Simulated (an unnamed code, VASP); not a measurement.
## Two plane-wave programs on SiC3

```xyz
4
Lattice="1.3865 0.8005 4.5747 -1.3865 0.8005 4.5747 0.0000 -1.6010 4.5747" Properties=species:S:1:pos:R:3 pbc="T T T"
C     1.3865    0.8005    4.6878
C     0.0000    0.0000    6.7106
C     0.0000    0.0000    5.2038
Si    0.0000    0.0000   11.9899
```

Alike in both runs: task single point; functional r2SCAN; k mesh 8 × 8 × 8; no spin polarisation.

|  | VASP | unnamed code |
| --- | --- | --- |
| version | VASP 6.6.1 | unnamed code |
| potentials or method | VASP PAW PBE potentials, release 64 (C_h, Si) | plane waves, PAW |
| plane-wave cutoff (eV) | 1430 | 500 |
| occupations | gaussian, width 0.01 eV | fixed |
| valence electrons in the cell | 16 | 16 |

|  | VASP | unnamed code | unnamed code less VASP |
| --- | --- | --- | --- |
| gap on the k mesh at the Fermi level (eV) | 1.90 | 1.89 | -0.014 |
| pressure (GPa) | 19.6 | 20.1 | +0.52 |
| traceless stress, the component that is largest in VASP (GPa) | 1.89 | 2.18 | +0.293 |
| rms of the force components (eV/Å) | 0.167 | 0.182 | +0.0153 |

VASP's potentials were made for PBE, not for r2SCAN. Atom by atom the forces differ by 0.019 eV/Å (rms over components).

Time and hardware:

- unnamed code: 3.8 s of wall time on 2 threads of an Arm Neoverse V1, started by `dft run input.yaml --threads 2 --pin off --max-ram 2764MiB --backend cpu --events-out ev --progress --plain --runs-dir out`.

Each time is that of a single run on a host shared with other jobs, which can slow it. A time includes anything else that the run computed. The unnamed code was a development build.
